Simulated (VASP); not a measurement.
A run of VASP 6.6.1:

File INCAR:

```
SYSTEM = TiSi6Mo
  PREC = Accurate
  ENCUT = 500
  EDIFF = 1E-6
  ISMEAR = 0
  SIGMA = 0.2
  LREAL = .False.
  LASPH = .True.
  NELM = 120
  ALGO = Normal
  ISIF = 2
  LWAVE = .False.
  LCHARG = .False.
  GGA = PE
  NBANDS = 35
  GGA_COMPAT = .False.
```

File KPOINTS:

```
Automatic mesh
0
Gamma
  3 3 3
  0 0 0
```

Contents of POSCAR:

```
TiSi6Mo
1.0
    6.8766784190      0.0000000000      0.0000000000
    0.0000000000      6.8766784190      0.0000000000
    0.0000000000      0.0000000000      6.8766784190
Ti Si Mo
1 6 1
Direct
    0.5000000000      0.5000000000      0.5000000000
    0.3419263657      0.0000000000      0.0000000000
    0.6580736343      0.0000000000      0.0000000000
    0.0000000000      0.3419263657      0.0000000000
    0.0000000000      0.6580736343      0.0000000000
    0.0000000000      0.0000000000      0.3419263657
    0.0000000000      0.0000000000      0.6580736343
    0.0000000000      0.0000000000      0.0000000000
```

Potentials or basis: VASP PAW PBE potentials, release 64 (Ti_sv, Si, Mo_sv).

Run with:

```bash
$ cat potpaw_PBE.64/Ti_sv/POTCAR potpaw_PBE.64/Si/POTCAR potpaw_PBE.64/Mo_sv/POTCAR > POTCAR
$ mpirun -np 1 vasp_std > vasp.out
```

Hardware: 1 thread of Intel(R) Xeon(R) Processor (Emerald Rapids), on a shared host.

Question: Estimate the wall time of this run.

Answer: Wall time 110 s on 1 thread of Intel(R) Xeon(R) Processor (Emerald Rapids), with other jobs on the host, peak memory 0.36 GiB. Counts: scf iterations 25, k points 4.
